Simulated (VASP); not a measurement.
A run of VASP 6.6.1:

File INCAR:

```
SYSTEM = Nb2PdSe4
PREC = Accurate
ENCUT = 500
EDIFF = 1E-6
ISMEAR = 0
SIGMA = 0.15
LREAL = .False.
LASPH = .True.
NELM = 120
ALGO = Normal
ISIF = 2
LWAVE = .False.
LCHARG = .False.
GGA = PE
NBANDS = 39
GGA_COMPAT = .False.
```

Contents of KPOINTS:

```
Automatic mesh
0
Gamma
  2 2 2
  0 0 0
```

The input POSCAR:

```
Nb2PdSe4
1.0
    0.0000000000      4.7456183843      4.7456183843
    4.7456183843      0.0000000000      4.7456183843
    4.7456183843      4.7456183843      0.0000000000
Nb Pd Se
2 1 4
Direct
    0.0000000000      0.0000000000      0.0000000000
    0.2500000000      0.2500000000      0.2500000000
    0.7500000000      0.7500000000      0.7500000000
    0.3925301473      0.3925301473      0.3925301473
    0.3925301473      0.3925301473      0.8224095581
    0.3925301473      0.8224095581      0.3925301473
    0.8224095581      0.3925301473      0.3925301473
```

Potentials or basis: VASP PAW PBE potentials, release 64 (Nb_sv, Pd, Se).

The run is started by

```console
$ cat potpaw_PBE.64/Nb_sv/POTCAR potpaw_PBE.64/Pd/POTCAR potpaw_PBE.64/Se/POTCAR > POTCAR
$ mpirun -np 1 vasp_std > vasp.out
```

Hardware: 1 thread of Intel(R) Xeon(R) Processor (Emerald Rapids), with other jobs on the host.

**Question.** Estimate the wall time of this run.

**Answer.** It took 75 s on 1 thread of Intel(R) Xeon(R) Processor (Emerald Rapids), with other jobs on the host, peak memory 0.35 GiB. Counts: scf iterations 21, k points 3.
